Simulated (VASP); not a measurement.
# H2Pb (P1) in VASP: single point with PBEsol

Aim: the single point of H2Pb with PBEsol.

Program: VASP 6.6.1. These are calculated values, not measurements. Logs are shortened: lines on timing, memory, paths and dates and some standing lists are left out, and cuts for length are marked.

## 1. The cell of the first run

The typed cell holds 6 atoms: a = 4.976 Å, b = 7.099 Å, c = 6.966 Å, α = 138.03°, β = 135.61°, γ = 45.51°.

## 2. Single point, PBEsol

Input file INCAR:

```
SYSTEM = H2Pb
PREC     = Accurate       ! precision mode
ENCUT    = 520            ! plane-wave cutoff, eV
EDIFF    = 1E-6           ! SCF threshold, eV
ISMEAR   = -1             ! smearing method
SIGMA    = 0.05           ! smearing width, eV
LREAL    = .False.        ! projectors in reciprocal space
LASPH    = .True.         ! aspherical terms in the spheres
NELM     = 100            ! most SCF steps
ALGO     = Normal         ! electronic algorithm
ISIF     = 2              ! what is computed and relaxed
LWAVE    = .False.        ! write WAVECAR
LCHARG   = .True.         ! write CHGCAR
GGA      = PS             ! functional
LELF     = .True.         ! ELF
LVHAR    = .True.       
NBANDS   = 25             ! bands
```

Input file KPOINTS:

```
Automatic mesh
0
Gamma
  6 6 6
  0 0 0
```

Input file POSCAR:

```
H2Pb
1.0
   -0.8654777382      0.8436638553      4.8265457975
    2.6941946434     -2.5420302959      6.0560437675
    2.1364122541      3.8236358341     -5.4161617046
Pb H
2 4
Direct
    0.6157814076      0.3154956617      0.4307436792
   -0.1917100413     -0.0750183430     -0.2674029950
    0.6597735105      0.2493385630      0.7140584536
    1.1528688622      0.9912870941      0.4490007602
    0.3955913633     -0.0064041044      0.0859800269
    0.6338420158      0.2461428420      0.0771736827
```

Potentials or basis: VASP PAW PBE potentials, release 64 (Pb_d, H).

Started as:

```sh
$ cat potpaw_PBE.64/Pb_d/POTCAR potpaw_PBE.64/H/POTCAR > POTCAR
$ mpirun -np 1 vasp_std > vasp.out
```

OUTCAR:

```text
SYSTEM = H2Pb
   PREC = Accurate
   ENCUT = 520
   EDIFF = 1E-6
   ISMEAR = -1
   LREAL = .False.
   LASPH = .True.
   NELM = 100
   ISIF = 2
   GGA = PS

 ion  position               nearest neighbor table
   1  0.616  0.315  0.431-   5 1.94   4 1.95   6 2.18   3 2.19   2 3.67   2 3.67   2 3.88   2 3.89
                             2 3.89   2 3.89
   2  0.808  0.925  0.733-   6 1.94   3 1.95   5 2.18   4 2.19   1 3.67   1 3.67   1 3.88   1 3.89
                             1 3.89   1 3.89
   3  0.660  0.249  0.714-   2 1.95   1 2.19
   4  0.153  0.991  0.449-   1 1.95   2 2.19
   5  0.396  0.994  0.086-   1 1.94   2 2.18
   6  0.634  0.246  0.077-   2 1.94   1 2.18

  LATTYP: Found a triclinic cell.
 ALAT       =     5.0385240704
 B/A-ratio  =     0.9671580536
 C/A-ratio  =     0.9875068088
 COS(alpha) =     0.0003357907
 COS(beta)  =     0.0004435012
 COS(gamma) =     0.4783020126

  Lattice vectors:

 A1 = (  -4.8306068975,  -1.2816055382,  -0.6398820629)
 A2 = (  -1.2709345159,  -4.6672996894,   0.5896159071)
 A3 = (  -0.8654777382,   0.8436638553,   4.8265457975)

Analysis of symmetry for initial positions (statically):
=====================================================================
 Subroutine PRICEL returns:
 Original cell was already a primitive cell.

 Routine SETGRP: Setting up the symmetry group for a
 triclinic supercell.

 Subroutine GETGRP returns: Found  1 space group operations
 (whereof  1 operations were pure point group operations)
 out of a pool of  2 trial point group operations.

The static configuration has the point symmetry C_1 .

Analysis of symmetry for dynamics (positions and initial velocities):
=====================================================================
 Subroutine PRICEL returns:
 Original cell was already a primitive cell.

 Routine SETGRP: Setting up the symmetry group for a
 triclinic supercell.

 Subroutine GETGRP returns: Found  1 space group operations
 (whereof  1 operations were pure point group operations)
 out of a pool of  2 trial point group operations.

The dynamic configuration has the point symmetry C_1 .

 Subroutine INISYM returns: Found  1 space group operations
 (whereof  1 operations are pure point group operations),
 and found     1 'primitive' translations

----------------------------------------------------------------------------------------

                                     Primitive cell

  volume of cell :     107.2849

  direct lattice vectors                    reciprocal lattice vectors
    -0.865477738  0.843663855  4.826545797    -0.087505857  0.256610155  0.146641707
     2.694194643 -2.542030296  6.056043768     0.214609596 -0.052420454  0.047645890
     2.136412254  3.823635834 -5.416161705     0.161984470  0.170061411 -0.000679723

  length of vectors
     4.975576826  7.099032956  6.965576496     0.308236657  0.225998481  0.234862330

  position of ions in fractional coordinates (direct lattice)
     0.615781408  0.315495662  0.430743679
     0.808289959  0.924981657  0.732597005
     0.659773511  0.249338563  0.714058454
     0.152868862  0.991287094  0.449000760
     0.395591363  0.993595896  0.085980027
     0.633842016  0.246142842  0.077173683

  ion indices of the primitive-cell ions
   primitive index   ion index
                 1           1
                 2           2
                 3           3
                 4           4
                 5           5
                 6           6

----------------------------------------------------------------------------------------

 KPOINTS: Automatic mesh

Automatic generation of k-mesh.
 Grid dimensions read from file:
 generate k-points for:    6    6    6

 Generating k-lattice:

  Cartesian coordinates                     Fractional coordinates (reciprocal lattice)
    -0.014584309  0.042768359  0.024440285     0.166666667 -0.000000000  0.000000000
     0.035768266 -0.008736742  0.007940982    -0.000000000  0.166666667  0.000000000
     0.026997412  0.028343569 -0.000113287     0.000000000 -0.000000000  0.166666667

  Length of vectors
     0.051372776  0.037666414  0.039143722

  Shift w.r.t. Gamma in fractional coordinates (k-lattice)
     0.000000000  0.000000000  0.000000000

 Subroutine IBZKPT returns following result:
 ===========================================

 Found    112 irreducible k-points:

 Following reciprocal coordinates:
            Coordinates               Weight
  0.000000  0.000000  0.000000      1.000000
  0.166667  0.000000 -0.000000      2.000000
  0.333333  0.000000 -0.000000      2.000000
  0.500000  0.000000 -0.000000      1.000000
  0.000000  0.166667 -0.000000      2.000000
  0.166667  0.166667 -0.000000      2.000000
[... 16 lines left out ...]
  0.333333  0.000000  0.166667      2.000000
  0.500000 -0.000000  0.166667      2.000000
 [... further k-points ...]
   k-points           NKPTS =    112   k-points in BZ     NKDIM =    112   number of bands    NBANDS=     25
   number of dos      NEDOS =    301   number of ions     NIONS =      6
   total plane-waves  NPLWV = 116640
   dimension x,y,z NGX =    40 NGY =   54 NGZ =   54
   dimension x,y,z NGXF=    80 NGYF=  108 NGZF=  108
   ions per type =               2   4
   NGX,Y,Z   is equivalent  to a cutoff of  13.36, 12.65, 12.89 a.u.
   NGXF,Y,Z  is equivalent  to a cutoff of  26.73, 25.29, 25.78 a.u.
 SYSTEM =  H2Pb
   PREC   = accura    normal or accurate (medium, high low for compatibility)
   ISTART =      0    job   : 0-new  1-cont  2-samecut
   ICHARG =      2    charge: 1-file 2-atom 10-const
   ISPIN  =      1    spin polarized calculation?
   LNONCOLLINEAR =      F non collinear calculations
   LSORBIT =      F    spin-orbit coupling
   LASPH  =      T    aspherical Exc in radial PAW
   ENCUT  =  520.0 eV  38.22 Ry    6.18 a.u.   9.25 13.20 12.95*2*pi/ulx,y,z
   NELM   =    100;   NELMIN=  2; NELMDL= -5     # of ELM steps
   EDIFF  = 0.1E-05   stopping-criterion for ELM
   LREAL  =      F    real-space projection
   EDIFFG = 0.1E-04   stopping-criterion for IOM
   NSW    =      0    number of steps for IOM
   IBRION =     -1    ionic relax: 0-MD 1-quasi-New 2-CG
   NFREE  =      0    steps in history (QN), initial steepest desc. (CG)
   ISIF   =      2    stress and relaxation
   ISYM   =      2    0-nonsym 1-usesym 2-fastsym
   POTIM  = 0.5000    time-step for ionic-motion
   TEBEG  =    0.0;   TEEND  =   0.0 temperature during run
   PSTRESS=    0.0 pullay stress
   NELECT =      32.0000    total number of electrons
   NUPDOWN=      -1.0000    fix difference up-down
   EMIN   =  10.00;   EMAX   =-10.00  energy-range for DOS
   EFERMI =   0.00;   METHOD = LEGACY
   ISMEAR =    -1;   SIGMA  =   0.05  broadening in eV -4-tet -1-fermi 0-gaus
   EFERMI_NEDOS =   21; number of points for ismear=-14 and -15
   IALGO  =     38    algorithm
   IMIX   =      4    mixing-type and parameters
     AMIX     =   0.40;   BMIX     =  1.00
     AMIX_MAG =   1.60;   BMIX_MAG =  1.00
  volume/ion in A,a.u.               =      17.88       120.67
  Fermi-wavevector in a.u.,A,eV,Ry     =   1.093818  2.067017 16.278540  1.196439
  Thomas-Fermi vector in A             =   2.230111
   LORBIT       =      0    0 simple, 1 ext, 2 COOP (PROOUT), +10 PAW based schemes
   GGA     = PS    functional components
   LHFCALC =     F    Hartree Fock is set to
   AEXX    =    0.0000 exact exchange contribution
   IVDW    =     0    specifies the selected vdW correction
   LEPSILON=     F    determine dielectric tensor
   LRPA    =     F    only Hartree local field effects (RPA)
 non-spin polarized calculation
  energy-cutoff  :      520.00
  volume of cell :      107.28
 maximum number of plane-waves:      2918
 NGX is ok and might be reduce to    40
   NGX = 19   NGY = 27   NGZ = 25

 number of electron      32.0000001 magnetization

 Free energy of the ion-electron system (eV)
  ---------------------------------------------------
  ext. energy  EPLUGINS =         0.00000000
  ---------------------------------------------------
  free energy    TOTEN  =       -18.98156884 eV

  energy without entropy =      -18.98156611  energy(sigma->0) =      -18.98156748

 E-fermi :   2.7151     XC(G=0):  -8.3562

 val. band max:        2.2943616669   @ k =   0.0000   0.5000   0.0000
 cond. band min:       3.1563401931   @ k =   0.0000   0.3333   0.3333
 fundamental gap:      0.8619785262
 Fermi energy:         2.7150720324

 k-point     1 :       0.0000    0.0000    0.0000
  band No.  band energies     occupation
      1     -14.1429      2.00000
      2     -14.1061      2.00000
      3     -14.0319      2.00000
      4     -14.0207      2.00000
      5     -13.9985      2.00000
      6     -13.9781      2.00000
[... 17 lines left out ...]
     24       9.8069      0.00000
     25      10.1045      0.00000

 k-point     2 :       0.1667    0.0000   -0.0000
  band No.  band energies     occupation
      1     -14.1541      2.00000
      2     -14.0917      2.00000
      3     -14.0578      2.00000
      4     -14.0105      2.00000
      5     -13.9899      2.00000
      6     -13.9756      2.00000
[... 17 lines left out ...]
     24       9.8978      0.00000
     25      10.3534      0.00000

 k-point     3 :       0.3333    0.0000   -0.0000
  band No.  band energies     occupation
      1     -14.1377      2.00000
      2     -14.0822      2.00000
      3     -14.0673      2.00000
      4     -14.0080      2.00000
      5     -13.9866      2.00000
      6     -13.9836      2.00000
[... 552 lines left out ...]
 k-point    23 :       0.3333    0.0000    0.1667
  band No.  band energies     occupation
      1     -14.1175      2.00000
      2     -14.0958      2.00000
      3     -14.0529      2.00000
      4     -14.0173      2.00000
      5     -13.9970      2.00000
      6     -13.9816      2.00000
[... 17 lines left out ...]
     24      11.2731      0.00000
     25      11.4673      0.00000

 k-point    24 :       0.5000   -0.0000    0.1667
  band No.  band energies     occupation
      1     -14.0982      2.00000
      2     -14.0980      2.00000
      3     -14.0439      2.00000
      4     -14.0437      2.00000
      5     -13.9868      2.00000
      6     -13.9864      2.00000
[... 17 lines left out ...]
     24      10.8750      0.00000
     25      11.9990      0.00000

 [... further k-points ...]

------------------------ aborting loop because EDIFF is reached ----------------------------------------

  FORCE on cell =-STRESS in cart. coord.  units (eV):
  Direction    XX          YY          ZZ          XY          YZ          ZX
  --------------------------------------------------------------------------------------
  -------------------------------------------------------------------------------------
  Total       -0.0519673     -0.0903830     -0.0772165      0.0093184      0.0044604      0.0090867
  in kB       -0.7760716     -1.3497662     -1.1531400      0.1391591      0.0666117      0.1356989
  external PRESSURE =      -1.0929926 kB  Pullay stress =       0.0000000 kB

 VOLUME and BASIS-vectors are now :
 -----------------------------------------------------------------------------
  energy-cutoff  :      520.00
  volume of cell :      107.28
      direct lattice vectors                 reciprocal lattice vectors
    -0.865477738  0.843663855  4.826545797    -0.087505857  0.256610155  0.146641707
     2.694194643 -2.542030296  6.056043768     0.214609596 -0.052420454  0.047645890
     2.136412254  3.823635834 -5.416161705     0.161984470  0.170061411 -0.000679723

 POSITION                                       TOTAL-FORCE (eV/Angst)
 -----------------------------------------------------------------------------------
      1.23731      1.36452      2.54978         0.011069      0.000890      0.003736
      3.35765      1.13178      5.53511        -0.011742     -0.002775     -0.003717
      1.62627      2.65310      0.82698         0.000626      0.005341     -0.001705
      3.49767     -0.67410      4.30925        -0.000387     -0.000991     -0.000123
      2.51825     -1.86325      7.46092        -0.003354     -0.001784     -0.001903
      0.27946      0.20413      4.13193         0.003788     -0.000681      0.003711
 -----------------------------------------------------------------------------------
    total drift:                               -0.000084     -0.000073      0.000054

  FREE ENERGIE OF THE ION-ELECTRON SYSTEM (eV)
  ---------------------------------------------------
  free  energy   TOTEN  =       -18.9815688418 eV

  energy  without entropy=      -18.9815661143  energy(sigma->0) =      -18.98156748
```

It took 4.9 min on 1 thread of Intel Xeon Platinum 8488C (Sapphire Rapids), shared host; peak memory 0.47 GiB.

Results:

```
Free energy            : -18.9816 eV
Pressure               : -0.1 GPa
Largest force          : 0.013 eV/Å
Band gap on the k mesh : 0.86 eV (least direct gap 1.61 eV)
```

Forces in eV/Å, atoms in the order of the input:
```
Pb   0.011  0.001  0.004
Pb  -0.012 -0.003 -0.004
H    0.001  0.005 -0.002
H    0.000 -0.001  0.000
H   -0.003 -0.002 -0.002
H    0.004 -0.001  0.004
```

Levels at points of the mesh, in eV from the valence-band top:
```
           k point  band 13  band 14  band 15  band 16  band 17  band 18  band 19  band 20
(0.00, 0.00, 0.00)    -3.80    -2.95    -1.37    -1.28     2.33     3.91     4.02     4.38
(0.50, 0.00, 0.00)    -4.31    -4.30    -1.40    -1.40     1.87     1.88     5.46     5.46
(0.00, 0.50, 0.00)    -3.50    -3.17    -3.13     0.00     1.72     3.43     3.76     4.51
(0.50, 0.50, 0.00)    -4.29    -4.29    -1.43    -1.43     1.81     1.82     5.47     5.48
(0.00, 0.00, 0.50)    -3.16    -2.79    -1.92    -1.62     1.46     2.53     3.28     4.88
(0.50, 0.00, 0.50)    -3.80    -3.79    -2.03    -2.03     2.16     2.16     5.67     5.68
(0.00, 0.50, 0.50)    -3.14    -2.77    -1.91    -1.63     1.45     2.59     3.24     4.96
(0.50, 0.50, 0.50)    -2.14    -2.14    -1.04    -1.04     1.13     1.13     3.54     3.55
```

Caveat: the PAW data sets were made with another functional, which shifts forces and pressure a little; spin-orbit coupling is left out, which moves the levels of the heavy elements.
